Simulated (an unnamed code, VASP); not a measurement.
**MoSeS: VASP beside the unnamed code**

Contents of INCAR:

```
ALGO = Normal
DIPOL = 0.5 0.5 0.582
EDIFF = 1E-6
ENCUT = 400
GGA = PS
GGA_COMPAT = F
IDIPOL = 3
ISIF = 2
ISMEAR = 0
IVDW = 13
LASPH = T
LCHARG = F
LDIPOL = T
LREAL = F
LWAVE = F
NBANDS = 20
NELM = 120
NELMDL = -8
PREC = Accurate
SIGMA = 0.04
```

The input KPOINTS:

```
k-points
0
Gamma
  12 12 1
```

File POSCAR:

```
MoSeS
1.0
    3.1854261521      0.0000000000      0.0000000000
   -1.5927130761      2.7586599696      0.0000000000
    0.0000000000      0.0000000000     33.0752403944
S Mo Se
1 1 1
Direct
    0.3333333333      0.6666666667      0.5319050009
    0.6666666667      0.3333333333      0.5819913859
    0.3333333333      0.6666666667      0.6329107099
```

Input for the unnamed code:

```yaml
crystal:
  lattice:
    - [3.1854261521, 0.0, 0.0]
    - [-1.5927130761, 2.7586599696, 0.0]
    - [0.0, 0.0, 33.0752403944]
  atoms:
    - { symbol: S, position: [0.3333333333, 0.6666666667, 0.5319050009] }
    - { symbol: Mo, position: [0.6666666667, 0.3333333333, 0.5819913859] }
    - { symbol: Se, position: [0.3333333333, 0.6666666667, 0.6329107099] }
basis:
  ecutwfc: 420
kpoints:
  mp_grid: { grid: [12, 12, 1] }
hamiltonian:
  xc: pbesol
  dispersion: d4
  pseudopotentials: { kind: paw, paw: { folder: soft_1 } }
scf:
  occupations: { method: gaussian, width: 0.04 }
  n_extra_bands: 7
  max_iter: 160
output:
  forces: true
  eigenvalues: true
  write_density: true
  write_potential: true
  elf: true
  volumetric_format: npy
efield:
  axis: 3
  dipole_correction: true
```

Alike in both runs: task single point; functional PBEsol; dispersion D4; k mesh 12 × 12 × 1; occupations gaussian, width 0.04 eV; no spin polarisation.

```csv
,VASP,unnamed code
version,VASP 6.6.1,unnamed code
potentials or method,"VASP PAW PBE potentials, release 64 (S, Mo_sv, Se), cutoff 400 eV","scalar-relativistic, plane waves, PAW"
valence electrons in the cell,26,36
```

|  | VASP | unnamed code | unnamed code less VASP |
| --- | --- | --- | --- |
| gap on the k mesh at the Fermi level (eV) | 1.55 | 1.55 | -0.003 |
| least direct gap on the mesh (eV) | 1.83 | 1.83 | -0.003 |
| rms of the force components (eV/Å) | 0.918 | 0.908 | -0.0105 |

VASP's potentials were made for PBE, not for PBEsol, and the unnamed code warns of the same on its side. Atom by atom the forces differ by 0.023 eV/Å (rms over components). VASP's potentials hold 26 valence electrons a cell and the unnamed code's 36, so a difference there can come from the potentials and not from the codes. The unnamed code's warnings: xc potential rough in thin density.

Time and hardware:

- unnamed code: 1.8 s of wall time on 4 threads of an AMD EPYC 9R45 (Zen 5), started by `dft run input.yaml --threads 4 --pin off --max-ram 10240MiB --backend cpu --events-out ev --progress --plain --runs-dir out`.

Each run was timed once on a host shared with other jobs, which can slow it. A run may also have computed things that aren't shown. The unnamed code was a development build. These times show the scale of the cost.
